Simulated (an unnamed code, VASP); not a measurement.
CdTe in VASP and in the unnamed code

The input INCAR:

```
PREC = Accurate
ENCUT = 520
EDIFF = 1E-7
ISMEAR = 0
SIGMA = 0.05
LREAL = False
LASPH = True
NELM = 100
ALGO = Normal
ISIF = 2
LWAVE = False
LCHARG = False
LDIPOL = True
IDIPOL = 3
DIPOL = 0.5 0.5 0.500
GGA = PE
NBANDS = 36
```

KPOINTS

```
regular mesh
0
Gamma
  9 9 1
```

The input POSCAR:

```
CdTe
1.0
    4.6791895905      0.0000000000      0.0000000000
   -2.3395947952      4.0522970545      0.0000000000
    0.0000000000      0.0000000000     11.5962201799
Te Cd
3 3
Direct
    0.0000000000      0.0000000000      0.1293524939
    0.3333333333      0.6666666667      0.4588169438
    0.6666666667      0.3333333333      0.7882813936
    0.3333333333      0.6666666667      0.2117186064
    0.6666666667      0.3333333333      0.5411830562
    0.0000000000      0.0000000000      0.8706475061
```

Input for the unnamed code:

```yaml
crystal:
  lattice:
    - [4.6791895905, 0.0, 0.0]
    - [-2.3395947952, 4.0522970545, 0.0]
    - [0.0, 0.0, 11.5962201799]
  atoms:
    - { symbol: Te, position: [0.0, 0.0, 0.1293524939] }
    - { symbol: Cd, position: [0.3333333333, 0.6666666667, 0.2117186064] }
    - { symbol: Te, position: [0.3333333333, 0.6666666667, 0.4588169438] }
    - { symbol: Cd, position: [0.6666666667, 0.3333333333, 0.5411830562] }
    - { symbol: Te, position: [0.6666666667, 0.3333333333, 0.7882813936] }
    - { symbol: Cd, position: [0.0, 0.0, 0.8706475061] }
basis:
  ecutwfc: 420
kpoints:
  mp_grid: { grid: [9, 9, 1] }
hamiltonian:
  xc: pbe
scf:
  occupations: { method: gaussian, width: 0.05 }
  max_iter: 95
output:
  forces: true
  stress: true
  eigenvalues: true
efield:
  axis: 3
  dipole_correction: true
  ramp_width: 0.04
```

Alike in both runs: task single point; functional PBE; k mesh 9 × 9 × 1; occupations gaussian, width 0.05 eV; no spin polarisation.

|  | VASP | unnamed code |
| --- | --- | --- |
| version | VASP 6.6.1 | unnamed code |
| potentials or method | VASP PAW PBE potentials, release 64 (Te, Cd), cutoff 520 eV | scalar-relativistic, plane waves, PAW |
| valence electrons in the cell | 54 | 108 |

VASP gave:

```
gap on the k mesh at the Fermi level (eV) : 0.52
least direct gap on the mesh (eV)         : 0.52
rms of the force components (eV/Å)        : 0.127
```

Estimate the unnamed code's values.

gap on the k mesh at the Fermi level (eV): 0.53; least direct gap on the mesh (eV): 0.53; rms of the force components (eV/Å): 0.123.

With one functional, cell and mesh, what is left measures potentials, basis and numerics. VASP's potentials hold 54 valence electrons a cell and the unnamed code's 108, so a difference there can come from the potentials and not from the codes. The unnamed code's warnings: net force over tolerance, vacuum below fermi, vacuum density over bound.

Spin-orbit coupling is off throughout.

Time and hardware:

- unnamed code: 37 s of wall time on 1 thread of an Intel Xeon at 2.5 GHz (Skylake/Cascade Lake), started by `dft run input.yaml --threads 1 --pin off --max-ram 2560MiB --backend cpu --events-out ev --progress --plain --runs-dir out`.

Each run was timed once on a host shared with other jobs, which can slow it. A time includes anything else that the run computed. The unnamed code was a development build. These times show the scale of the cost.
